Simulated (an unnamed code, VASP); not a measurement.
One calculation of LiFeP, two programs

```
Li Fe P
1.0
     3.61327    0.00000    0.00000
     0.00000    3.61327    0.00000
     0.00000    0.00000    5.73796
Li Fe P
2 2 2
Cartesian
  1.8066 0.0000 3.7578
  0.0000 1.8066 1.9802
  0.0000 0.0000 0.0000
  1.8066 1.8066 0.0000
  1.8066 0.0000 1.1968
  0.0000 1.8066 4.5411
```

Alike in both runs: functional LDA; k mesh 10 × 10 × 6; occupations gaussian, width 0.1 eV; no spin polarisation.

The unnamed code relaxed the structure, and its values are those at the end. VASP's run is a single point on that final structure, the one shown.

```csv
,VASP,unnamed code
version,VASP 6.6.1,unnamed code
potentials or method,"VASP PAW LDA potentials, release 64 (Li_sv, Fe, P)","scalar-relativistic, plane waves, PAW"
plane-wave cutoff (eV),520,420
valence electrons in the cell,32,48
```

The unnamed code gave:

- gap on the k mesh at the Fermi level (eV): none
- rms of the force components (eV/Å): 0.000

Estimate VASP's values.

gap on the k mesh at the Fermi level (eV): none; rms of the force components (eV/Å): 0.020.

LDA's correlation is that of Perdew and Zunger in VASP and of Perdew and Wang (1992) in the unnamed code. A gap of «none» marks a metal or a gap that the smearing closes. VASP's potentials hold 32 valence electrons a cell and the unnamed code's 48, so a difference there can come from the potentials and not from the codes.

Noted on VASP's run: the cutoff is under 1.25 times that of the potentials, so the pressure is a little rough.

Time and hardware:

|  | unnamed code | VASP |
| --- | --- | --- |
| wall time | 60 s | not given |
| run on | 2 threads | 1 core |
| processor | Intel Xeon at 2.7 GHz | Intel Xeon Platinum 8559C (Emerald Rapids) |
| launch command | `dft run input.yaml --threads 2 --pin off --max-ram 5120MiB --backend cpu --events-out ev --progress --plain --runs-dir out` | `mpirun -np 1 vasp_std > vasp.out` |

Each time is that of a single run on a host shared with other jobs, which can slow it. The unnamed code's time covers its whole relaxation, of 6 steps. The unnamed code was a development build. These times show the scale of the cost.
